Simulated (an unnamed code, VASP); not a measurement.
Two plane-wave programs on WS2

The input INCAR:

```
SYSTEM = WS2
PREC = Accurate
ENCUT = 520
EDIFF = 1E-6
ISMEAR = 0
SIGMA = 0.05
LREAL = .False.
LASPH = .True.
NELM = 60
ALGO = Normal
ISIF = 2
LWAVE = .False.
LCHARG = .True.
GGA = PS
LELF = .True.
LVHAR = .True.
NBANDS = 35
```

File KPOINTS:

```
regular mesh
0
Gamma
  12 12 2
  0 0 0
```

POSCAR

```
WS2
1.0
    3.2280036364      0.0000000000      0.0000000000
   -1.6140018182      2.7955331526      0.0000000000
    0.0000000000      0.0000000000     13.0266084735
W S
2 4
Direct
    0.3333333333      0.6666666667      0.2500000000
    0.6666666667      0.3333333333      0.7500000000
    0.3333333333      0.6666666667      0.6199879487
    0.6666666667      0.3333333333      0.1199879487
    0.3333333333      0.6666666667      0.8800120513
    0.6666666667      0.3333333333      0.3800120513
```

Input for the unnamed code:

```yaml
crystal:
  lattice:
    - [3.2280036364, 0.0, 0.0]
    - [-1.6140018182, 2.7955331526, 0.0]
    - [0.0, 0.0, 13.0266084735]
  atoms:
    - { symbol: W, position: [0.3333333333, 0.6666666667, 0.25] }
    - { symbol: W, position: [0.6666666667, 0.3333333333, 0.75] }
    - { symbol: S, position: [0.3333333333, 0.6666666667, 0.6199879487] }
    - { symbol: S, position: [0.6666666667, 0.3333333333, 0.1199879487] }
    - { symbol: S, position: [0.3333333333, 0.6666666667, 0.8800120513] }
    - { symbol: S, position: [0.6666666667, 0.3333333333, 0.3800120513] }
basis:
  ecutwfc: 420
kpoints:
  mp_grid: { grid: [12, 12, 2] }
hamiltonian:
  xc: pbesol
  pseudopotentials: { kind: paw, paw: { folder: soft_1 } }
scf:
  occupations: { method: gaussian, width: 0.05 }
output:
  forces: true
  stress: true
  eigenvalues: true
```

Alike in both runs: task single point; functional PBEsol; k mesh 12 × 12 × 2; occupations gaussian, width 0.05 eV; no spin polarisation.

```csv
,VASP,unnamed code
version,VASP 6.6.1,unnamed code
potentials or method,"VASP PAW PBE potentials, release 64 (W_sv, S)","scalar-relativistic, plane waves, PAW"
plane-wave cutoff (eV),520,420
valence electrons in the cell,52,52
```

VASP gave:

```
gap on the k mesh at the Fermi level (eV)                     : 1.07
least direct gap on the mesh (eV)                             : 1.83
pressure (GPa)                                                : -16.9
traceless stress, the component that is largest in VASP (GPa) : -6.29
rms of the force components (eV/Å)                            : 1.173
```

Question: What did the unnamed code give for the same quantities?

Answer: gap on the k mesh at the Fermi level (eV): 1.06; least direct gap on the mesh (eV): 1.83; pressure (GPa): -17.0; traceless stress, the component that is largest in VASP (GPa): -6.32; rms of the force components (eV/Å): 1.179.

VASP's potentials were made for PBE, not for PBEsol, and the unnamed code warns of the same on its side. Atom by atom the forces differ by 0.006 eV/Å (rms over components).

Spin-orbit coupling is off throughout.

Time and hardware:

- unnamed code: 8.1 s of wall time on 2 threads of an Arm Neoverse N1, started by `dft run input.yaml --threads 2 --pin off --max-ram 4096MiB --backend cpu --events-out ev --progress --plain --runs-dir out`.

Each time is that of a single run on a host shared with other jobs, which can slow it. A time includes anything else that the run computed. The unnamed code was a development build. These times show the scale of the cost.
